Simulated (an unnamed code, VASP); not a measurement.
# One calculation of Sn3Se, two programs

```
CELL_PARAMETERS angstrom
4.75273 0.00000 0.00000
0.00000 4.75273 0.03565
0.00000 0.03565 4.75273
ATOMIC_POSITIONS crystal
Sn 0.00000 0.50000 0.50000
Sn 0.50000 0.00000 0.50000
Sn 0.50000 0.50000 0.00000
Se 0.00000 0.00000 0.00000
```

Change from the starting cell: strain +0.0150 x Voigt [0, 0, 0, 1, 0, 0], atoms carried along.

Alike in both runs: task single point; functional PBE; k mesh 10 × 10 × 10; occupations gaussian, width 0.15 eV; no spin polarisation.

|  | VASP | unnamed code |
| --- | --- | --- |
| version | VASP 6.6.1 | unnamed code |
| potentials or method | VASP PAW PBE potentials, release 64 (Sn_d, Se) | scalar-relativistic, plane waves, PAW |
| plane-wave cutoff (eV) | 520 | 420 |
| valence electrons in the cell | 48 | 58 |

The unnamed code gave:

| Property | Result |
| --- | --- |
| gap on the k mesh at the Fermi level (eV) | none |
| pressure (GPa) | 0.0 |

Question: What did VASP give for the same quantities?

Answer: gap on the k mesh at the Fermi level (eV): none; pressure (GPa): -0.1.

A gap of «none» marks a metal or a gap that the smearing closes. VASP's potentials hold 48 valence electrons a cell and the unnamed code's 58, so a difference there can come from the potentials and not from the codes.

Run times:

|  | VASP | unnamed code |
| --- | --- | --- |
| wall time | not given | 32 s |
| run on | 1 core | 1 thread |
| processor | Intel Xeon 8259CL | Intel Xeon Platinum 8259CL (Skylake/Cascade Lake) |
| launch command | `mpirun -np 1 vasp_std > vasp.out` | `dft run input.yaml --threads 1 --pin off --max-ram 2560MiB --backend cpu --events-out ev --progress --plain --runs-dir out` |

Each time is that of a single run on a shared host, so it is rough. A time includes anything else that the run computed. The unnamed code was a development build. These times show the scale of the cost.
